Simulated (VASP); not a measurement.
Input of a VASP 6.6.1 run:

File INCAR:

```
ALGO = Normal ; EDIFF = 1E-6
ENCUT = 500 ; GGA = PS
GGA_COMPAT = False ; ISIF = 2
ISMEAR = 1 ; LASPH = True
LCHARG = False ; LREAL = False
LWAVE = False ; NBANDS = 14
NELM = 120 ; PREC = Accurate
SIGMA = 0.2
```

The input KPOINTS:

```
k-points
0
Gamma
  16 16 16
```

The input POSCAR:

```
Bi
1.0
   -1.9368777430      1.9368777430      1.9368777430
    1.9368777430     -1.9368777430      1.9368777430
    1.9368777430      1.9368777430     -1.9368777430
Bi
1
Direct
    0.0000000000      0.0000000000      0.0000000000
```

Potentials or basis: VASP PAW PBE potentials, release 64 (Bi_d).

Launch:

```sh
$ cat potpaw_PBE.64/Bi_d/POTCAR > POTCAR
$ mpirun -np 1 vasp_std > vasp.out
```

Problem. Predict the pressure.

Solution. 1.9 GPa.

Problem. Estimate the band gap on the k mesh.

Solution. Zero (an odd number of electrons rules out a gap without spin polarisation).

Caveat: the PAW data sets were made with another functional, which shifts forces and pressure a little; spin-orbit coupling is left out, which moves the levels of the heavy elements.

The PBEsol single point behind this needed 19 s (wall time) on one MPI rank of Intel Xeon 8481C. The host was shared, so the time is rough.
